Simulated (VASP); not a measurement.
**EuFe: single point with PBEsol**

The system is EuFe.

```xyz
2
Lattice="3.4421 0.0000 0.0000 0.0000 3.4421 0.0000 0.0000 0.0000 3.4421" Properties=species:S:1:pos:R:3 pbc="T T T"
Eu    0.0000    0.0000    0.0000
Fe    1.7211    1.7211    1.7211
```

This cell differs from its parent crystal: volume scaled by 1.040.

```yaml
Program: VASP 6.6.1
Task: single point
Functional: PBEsol
Potentials_or_basis: VASP PAW PBE potentials, release 64 (Eu, Fe)
Cutoff: 520 eV
k_mesh: 8 × 8 × 8
Occupations: gaussian, width 0.05 eV
Spin: collinear spin, ferrimagnetic start
Starting_moments: "[7.36, -2.7] μB"
```

* Pressure: -1.9 GPa
* Net moment: 4.70 μB per cell
* Site moments: Eu +6.58; Fe -2.46 μB
* Valence electrons inside the program's atomic spheres: Eu 14.79; Fe 6.96

Levels at points of the mesh, in eV from the Fermi level:
Spin up:
```
           k point  band 11  band 12  band 13  band 14  band 15  band 16  band 17  band 18  band 19  band 20
(0.00, 0.00, 0.00)    -0.63    -0.63    -0.63    -0.56     0.15     0.15     0.15     2.42     2.42     6.58
(0.50, 0.00, 0.00)    -0.76    -0.50    -0.50     0.16     0.43     0.43     0.59     0.69     1.31     2.47
(0.50, 0.50, 0.00)    -0.68    -0.63    -0.63    -0.49    -0.48     0.94     1.08     2.13     2.13     2.87
(0.50, 0.50, 0.50)    -0.66    -0.52    -0.52    -0.52    -0.18    -0.18    -0.18     0.97     0.97     4.33
```
Spin down:
```
           k point  band 6  band 7  band 8  band 9  band 10  band 11  band 12  band 13  band 14  band 15
(0.00, 0.00, 0.00)   -3.14   -3.14   -1.91   -1.91    -1.91     2.25     2.25     3.84     3.84     3.84
(0.50, 0.00, 0.00)   -2.44   -1.95   -1.95   -1.85    -1.83    -0.47     1.88     3.31     3.31     3.80
(0.50, 0.50, 0.00)   -2.85   -2.34   -2.34   -1.64    -0.86     2.17     2.17     2.91     3.79     3.90
(0.50, 0.50, 0.50)   -2.05   -2.05   -1.62   -1.62    -0.83    -0.83    -0.83     2.05     3.97     3.97
```

Wall time 3.9 min on 1 thread of Oxide Virtual Turin-like Processor, on a shared host, peak memory 0.19 GiB.

Caveat: the PAW data sets were made with another functional, which shifts forces and pressure a little; spin-orbit coupling is left out, which moves the levels of the heavy elements; without U or exact exchange the f levels are misplaced, which can close gaps and shift moments and volumes. The state reached can hang on the start; a lower one may exist.
